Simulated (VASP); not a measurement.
# NaI (Immm) in VASP: G0W0 quasiparticle levels with PBE

Aim: the G0W0 quasiparticle levels of NaI with PBE.

Everything below comes from runs of VASP 6.6.1. Logs are shortened: lines on timing, memory, paths and dates and some standing lists are left out, and cuts for length are marked.

### Step 1. The cell of the first run

The structure is orthorhombic, space group Immm (No. 71). Conventional cell: a = 4.499 Å, b = 4.636 Å, c = 6.459 Å, α = 90.00°, β = 90.00°, γ = 90.00°. Na (site symmetry mmm) has 6 I at 3.23 Å within 4.2 Å. I (site symmetry mmm) has 6 Na at 3.23 Å within 4.2 Å.

### Step 2. G0W0 quasiparticle levels, PBE

The input, POSCAR:

```
NaI
1.0
    0.0484458082      3.2297205484      3.2297205484
    3.2297205484      0.0484458082      3.2297205484
    3.2781663566      3.2781663566      0.0000000000
Na I
1 1
Direct
    0.0000000000      0.0000000000      0.0000000000
    0.5000000000      0.5000000000      0.5000000000
```

The input, INCAR.step1:

```
  PREC = Accurate
  ENCUT = 500
  EDIFF = 1E-8
  ISMEAR = 0
  SIGMA = 0.01
  LREAL = F
  LASPH = T
  NELM = 80
  ALGO = Normal
  LWAVE = T
  LCHARG = F
  GGA = PE
```

The input, INCAR.step2:

```
  PREC = Accurate
  ENCUT = 500
  EDIFF = 1E-8
  ISMEAR = 0
  SIGMA = 0.01
  LREAL = F
  LASPH = T
  NELM = 1
  ALGO = Exact
  LWAVE = T
  LCHARG = F
  GGA = PE
  NBANDS = 289
  LOPTICS = T
  ISTART = 1
```

The input, INCAR.step3:

```
  PREC = Accurate
  ENCUT = 500
  EDIFF = 1E-8
  ISMEAR = 0
  SIGMA = 0.01
  LREAL = F
  LASPH = T
  ALGO = EVGW0
  LWAVE = F
  LCHARG = F
  GGA = PE
  NELMGW = 1
  NBANDS = 289
  ENCUTGW = 150.0
  NOMEGA = 96
  PRECFOCK = Fast
  ISTART = 1
  NBANDSGW = 16
  OMEGAMAX = 30
```

The input, KPOINTS:

```
Automatic mesh
0
Gamma
  4 4 4
```

Potentials or basis: VASP PAW PBE potentials, release 64 (Na_sv_GW, I_GW).

Launch:

```bash
$ cat potpaw_PBE.64/Na_sv_GW/POTCAR potpaw_PBE.64/I_GW/POTCAR > POTCAR
$ cp INCAR.step1 INCAR
$ mpirun -np 1 vasp_std > vasp.out
$ cp INCAR.step2 INCAR
$ mpirun -np 1 vasp_std > vasp.out
$ cp INCAR.step3 INCAR
$ mpirun -np 1 vasp_std > vasp.out
```

OUTCAR:

```text
PREC = Accurate
   ENCUT = 500
   EDIFF = 1E-8
   ISMEAR = 0
   LREAL = F
   LASPH = T
   GGA = PE
   NELMGW = 1
   ENCUTGW = 150.0
   PRECFOCK = Fast
   ISTART = 1

 ion  position               nearest neighbor table
   1  0.000  0.000  0.000-
   2  0.500  0.500  0.500-

  LATTYP: Found a body centered orthorhombic cell.
 ALAT       =     4.4990018832
 B/A-ratio  =     1.0304568528
 C/A-ratio  =     1.4357498095

  Lattice vectors:

 A1 = (   3.2297205484,   0.0484458082,  -3.2297205484)
 A2 = (  -3.2297205484,  -0.0484458082,  -3.2297205484)
 A3 = (   0.0484458082,   3.2297205484,   3.2297205484)

Analysis of symmetry for initial positions (statically):
=====================================================================
 Subroutine PRICEL returns:
 Original cell was already a primitive cell.

 Routine SETGRP: Setting up the symmetry group for a
 body centered orthorhombic supercell.

 Subroutine GETGRP returns: Found  8 space group operations
 (whereof  8 operations were pure point group operations)
 out of a pool of  8 trial point group operations.

The static configuration has the point symmetry D_2h.

Analysis of symmetry for dynamics (positions and initial velocities):
=====================================================================
 Subroutine PRICEL returns:
 Original cell was already a primitive cell.

 Routine SETGRP: Setting up the symmetry group for a
 body centered orthorhombic supercell.

 Subroutine GETGRP returns: Found  8 space group operations
 (whereof  8 operations were pure point group operations)
 out of a pool of  8 trial point group operations.

The dynamic configuration has the point symmetry D_2h.

 Subroutine INISYM returns: Found  8 space group operations
 (whereof  8 operations are pure point group operations),
 and found     1 'primitive' translations

----------------------------------------------------------------------------------------

                                     Primitive cell

  volume of cell :      67.3639

  direct lattice vectors                    reciprocal lattice vectors
     0.048445808  3.229720548  3.229720548    -0.157169701  0.157169701  0.154812156
     3.229720548  0.048445808  3.229720548     0.157169701 -0.157169701  0.154812156
     3.278166357  3.278166357  0.000000000     0.152524291  0.152524291 -0.154812156

  length of vectors
     4.567771518  4.567771518  4.636027321     0.270871618  0.270871618  0.265507292

  position of ions in fractional coordinates (direct lattice)
     0.000000000  0.000000000  0.000000000
     0.500000000  0.500000000  0.500000000

  ion indices of the primitive-cell ions
   primitive index   ion index
                 1           1
                 2           2

----------------------------------------------------------------------------------------

 KPOINTS: Automatic mesh

Automatic generation of k-mesh.
 Grid dimensions read from file:
 generate k-points for:    4    4    4

 Generating k-lattice:

  Cartesian coordinates                     Fractional coordinates (reciprocal lattice)
    -0.039292425  0.039292425  0.038703039     0.250000000  0.000000000  0.000000000
     0.039292425 -0.039292425  0.038703039     0.000000000  0.250000000  0.000000000
     0.038131073  0.038131073 -0.038703039    -0.000000000 -0.000000000  0.250000000

  Length of vectors
     0.067717904  0.067717904  0.066376823

  Shift w.r.t. Gamma in fractional coordinates (k-lattice)
     0.000000000  0.000000000  0.000000000

 Subroutine IBZKPT returns following result:
 ===========================================

 Found     18 irreducible k-points:

 Following reciprocal coordinates:
            Coordinates               Weight
  0.000000  0.000000  0.000000      1.000000
  0.250000 -0.000000  0.000000      4.000000
  0.500000 -0.000000  0.000000      2.000000
  0.250000  0.250000  0.000000      2.000000
  0.500000  0.250000  0.000000      4.000000
 -0.250000  0.250000  0.000000      2.000000
[... 10 lines left out ...]
  0.250000  0.250000  0.500000      2.000000
 -0.250000  0.250000  0.500000      2.000000
   k-points           NKPTS =     18   k-points in BZ     NKDIM =     64   number of bands    NBANDS=    289
   number of dos      NEDOS =    301   number of ions     NIONS =      2
   total plane-waves  NPLWV =  46656
   dimension x,y,z NGX =    36 NGY =   36 NGZ =   36
   dimension x,y,z NGXF=    72 NGYF=   72 NGZF=   72
   ions per type =               1   1
   NGX,Y,Z   is equivalent  to a cutoff of  13.10, 13.10, 12.91 a.u.
   NGXF,Y,Z  is equivalent  to a cutoff of  26.20, 26.20, 25.82 a.u.
 SYSTEM =  unknown system
   PREC   = accura    normal or accurate (medium, high low for compatibility)
   ISTART =      1    job   : 0-new  1-cont  2-samecut
   ICHARG =      0    charge: 1-file 2-atom 10-const
   ISPIN  =      1    spin polarized calculation?
   LNONCOLLINEAR =      F non collinear calculations
   LSORBIT =      F    spin-orbit coupling
   LASPH  =      T    aspherical Exc in radial PAW
   ENCUT  =  500.0 eV  36.75 Ry    6.06 a.u.   8.33  8.33  8.45*2*pi/ulx,y,z
   NELM   =     60;   NELMIN=  2; NELMDL=  0     # of ELM steps
   EDIFF  = 0.1E-07   stopping-criterion for ELM
   LREAL  =      F    real-space projection
   EDIFFG = 0.1E-06   stopping-criterion for IOM
   NSW    =      0    number of steps for IOM
   IBRION =     -1    ionic relax: 0-MD 1-quasi-New 2-CG
   NFREE  =      0    steps in history (QN), initial steepest desc. (CG)
   ISIF   =      0    stress and relaxation
   ISYM   =      3    0-nonsym 1-usesym 2-fastsym
   POTIM  = 0.5000    time-step for ionic-motion
   TEBEG  =    0.0;   TEEND  =   0.0 temperature during run
   PSTRESS=    0.0 pullay stress
   NELECT =      16.0000    total number of electrons
   NUPDOWN=      -1.0000    fix difference up-down
   EMIN   =  10.00;   EMAX   =-10.00  energy-range for DOS
   EFERMI =   0.00;   METHOD = LEGACY
   ISMEAR =     0;   SIGMA  =   0.01  broadening in eV -4-tet -1-fermi 0-gaus
   EFERMI_NEDOS =   21; number of points for ismear=-14 and -15
   IALGO  =     38    algorithm
   IMIX   =      4    mixing-type and parameters
     AMIX     =   0.40;   BMIX     =  1.00
     AMIX_MAG =   1.60;   BMIX_MAG =  1.00
  volume/ion in A,a.u.               =      33.68       227.30
  Fermi-wavevector in a.u.,A,eV,Ry     =   1.013847  1.915893 13.985237  1.027886
  Thomas-Fermi vector in A             =   2.147040
   LORBIT       =      0    0 simple, 1 ext, 2 COOP (PROOUT), +10 PAW based schemes
   GGA     = PE    functional components
   LHFCALC =     T    Hartree Fock is set to
   PRECFOCK=fast      Normal, Fast or Accurate (Low or Medium for compatibility)
   ENCUT4O =  -1.0   cutoff for four orbital integrals eV
   NKREDX  =     1    reduce k-point grid by
   NKREDY  =     1    reduce k-point grid by
   NKREDZ  =     1    reduce k-point grid by
   AEXX    =    1.0000 exact exchange contribution
   HFSCREEN=    0.0000 screening length (either q_TF or 0.3 A-1)
   HFSCREENC=   0.0000 screening length for correlation (either q_TF or 0.3 A-1)
   ENCUTFOCK=  -1.0 apply spherical cutoff to Coloumb kernel
   IVDW    =     0    specifies the selected vdW correction
   LEPSILON=     F    determine dielectric tensor
   LRPA    =     F    only Hartree local field effects (RPA)
   LRPAFORCE           =     F    calculate RPA forces
   ENCUTGW             = 150.0    cutoff for response function in eV
   ENCUTGWSOFT         = 120.0    soft cutoff for Coulomb kernel in GW response function in eV
   ENCUTLF             =  -1.0    cutoff for local field effects
   NELMGW              =     1    number of iterations in solving QP/BSE equation
   NELMHF              =     1    number of iterations in the inner HF iteration
   NKREDLFX            =     1    NKREDLFY  =   1   NKREDLFZ  =   1
 non-spin polarized calculation
 Gauss-broadening in eV      SIGMA  =   0.01
  energy-cutoff  :      500.00
  volume of cell :       67.36
 maximum number of plane-waves:      1722
 NGX is ok and might be reduce to    36
  NGX = 18; NGY = 18; NGZ = 18
   NGX = 17   NGY = 17   NGZ = 17
 maximum number of plane-waves:       294

 QP shifts <psi_nk| G(iteration)W_0 |psi_nk>: iteration 1
 for sc-GW calculations column KS-energies equals QP-energies in previous step
 and V_xc(KS)=  KS-energies - (<T + V_ion + V_H > + <T+V_H+V_ion>^1  + <V_x>^1)

 k-point   1 :       0.0000    0.0000    0.0000
  band No.  KS-energies  QP-energies   sigma(KS)   V_xc(KS)     V^pw_x(r,r')   Z            occupation Imag(sigma)

      1     -49.6701     -58.0205     -40.7120     -29.2787     -49.1330       0.7304       2.0000       0.2712
      2     -21.6088     -26.7986     -35.0876     -28.3130     -41.3412       0.7661       2.0000       0.1006
      3     -21.6088     -26.7986     -35.0876     -28.3130     -41.3412       0.7661       2.0000       0.1006
      4     -21.6088     -26.7986     -35.0876     -28.3130     -41.3412       0.7661       2.0000       0.1006
      5     -10.2046     -11.5049     -13.7051     -11.9503     -18.9306       0.7410       2.0000       1.3792
      6       0.7639      -0.7672     -13.2250     -11.2721     -14.2982       0.7840       2.0000       0.0608
[... 8 lines left out ...]
     15      11.2660      11.4570      -5.2706      -5.5182      -1.2395       0.7716       0.0000      -0.1801
     16      12.3154      12.8825      -7.0017      -7.7453      -2.6530       0.7626       0.0000      -0.2517

 k-point   2 :       0.2500   -0.0000    0.0000
  band No.  KS-energies  QP-energies   sigma(KS)   V_xc(KS)     V^pw_x(r,r')   Z            occupation Imag(sigma)

      1     -49.6701     -58.0392     -40.7118     -29.2789     -49.1330       0.7320       2.0000       0.2713
      2     -21.6126     -26.7817     -35.0800     -28.3012     -41.3311       0.7625       2.0000       0.1046
      3     -21.6085     -26.8060     -35.0840     -28.3120     -41.3383       0.7675       2.0000       0.1010
      4     -21.6085     -26.8060     -35.0840     -28.3120     -41.3383       0.7675       2.0000       0.1010
      5     -10.0453     -11.3075     -13.7907     -12.1087     -18.9960       0.7504       2.0000       1.3538
      6      -0.4503      -2.0460     -12.1798     -10.1166     -13.5018       0.7734       2.0000       0.0788
[... 8 lines left out ...]
     15      11.2394      11.7706      -6.4210      -7.1120      -2.2387       0.7687       0.0000      -0.1947
     16      14.6222      14.9557      -6.1096      -6.5398      -1.6535       0.7754       0.0000      -0.3903

 k-point   3 :       0.5000   -0.0000    0.0000
  band No.  KS-energies  QP-energies   sigma(KS)   V_xc(KS)     V^pw_x(r,r')   Z            occupation Imag(sigma)

      1     -49.6700     -58.0442     -40.7113     -29.2790     -49.1325       0.7325       2.0000       0.2713
      2     -21.6155     -26.7563     -35.0655     -28.2886     -41.3157       0.7586       2.0000       0.1089
      3     -21.6086     -26.7958     -35.0826     -28.3114     -41.3369       0.7661       2.0000       0.1013
      4     -21.6086     -26.7958     -35.0826     -28.3114     -41.3369       0.7661       2.0000       0.1013
      5      -9.8722     -11.0799     -13.9023     -12.2958     -19.0771       0.7518       2.0000       1.3143
      6      -1.3615      -3.0500     -11.7857      -9.5714     -13.4216       0.7625       2.0000       0.1042
[... 274 lines left out ...]
      1     -49.6700     -58.0725     -40.7107     -29.2790     -49.1319       0.7350       2.0000       0.2713
      2     -21.6106     -26.7847     -35.0779     -28.3048     -41.3309       0.7639       2.0000       0.1030
      3     -21.6106     -26.7847     -35.0779     -28.3048     -41.3309       0.7639       2.0000       0.1030
      4     -21.6106     -26.7847     -35.0779     -28.3048     -41.3309       0.7639       2.0000       0.1030
      5      -9.9082     -11.1169     -13.8723     -12.2533     -19.0536       0.7466       2.0000       1.3184
      6      -0.8615      -2.5001     -11.9740      -9.8456     -13.4173       0.7699       2.0000       0.0882
[... 8 lines left out ...]
     15      13.7141      14.2124      -6.6673      -7.3158      -2.2280       0.7684       0.0000      -0.3359
     16      13.7956      14.4769      -7.7973      -8.6878      -3.3132       0.7650       0.0000      -0.3051

 k-point  18 :      -0.2500    0.2500    0.5000
  band No.  KS-energies  QP-energies   sigma(KS)   V_xc(KS)     V^pw_x(r,r')   Z            occupation Imag(sigma)

      1     -49.6700     -58.1293     -40.7106     -29.2791     -49.1319       0.7400       2.0000       0.2714
      2     -21.6134     -26.7721     -35.0787     -28.2998     -41.3292       0.7610       2.0000       0.1015
      3     -21.6102     -26.7724     -35.0745     -28.3036     -41.3281       0.7624       2.0000       0.1026
      4     -21.6102     -26.7724     -35.0745     -28.3036     -41.3281       0.7624       2.0000       0.1026
      5      -9.7972     -10.9675     -13.9134     -12.3484     -19.0750       0.7478       2.0000       1.2900
      6      -0.6246      -2.2835     -12.2494     -10.0967     -13.6995       0.7707       2.0000       0.0852
[... 8 lines left out ...]
     15      13.5065      14.2535      -7.4208      -8.3844      -3.0487       0.7752       0.0000      -0.2802
     16      14.5358      15.2953      -8.0544      -9.0424      -3.5083       0.7687       0.0000      -0.3241
```

Run time: 18 min. Hardware: 1 thread of Intel Xeon 8259CL, shared host; peak memory 1.3 GiB.

Results:

```yaml
Quasiparticle_gap: 5.66 eV
Least_direct_quasiparticle_gap: 5.66 eV
Band_gap_of_the_starting_levels_on_the_mesh: 3.58 eV
Least_direct_gap_of_the_starting_levels_on_the_mesh: 3.58 eV
```

Caveat: the k points lie up to 0.43 Å⁻¹ apart; bands, screening cutoff and mesh are small and nothing is extrapolated, so the quasiparticle values aren't converged; spin-orbit coupling is left out, which moves the levels of the heavy elements.
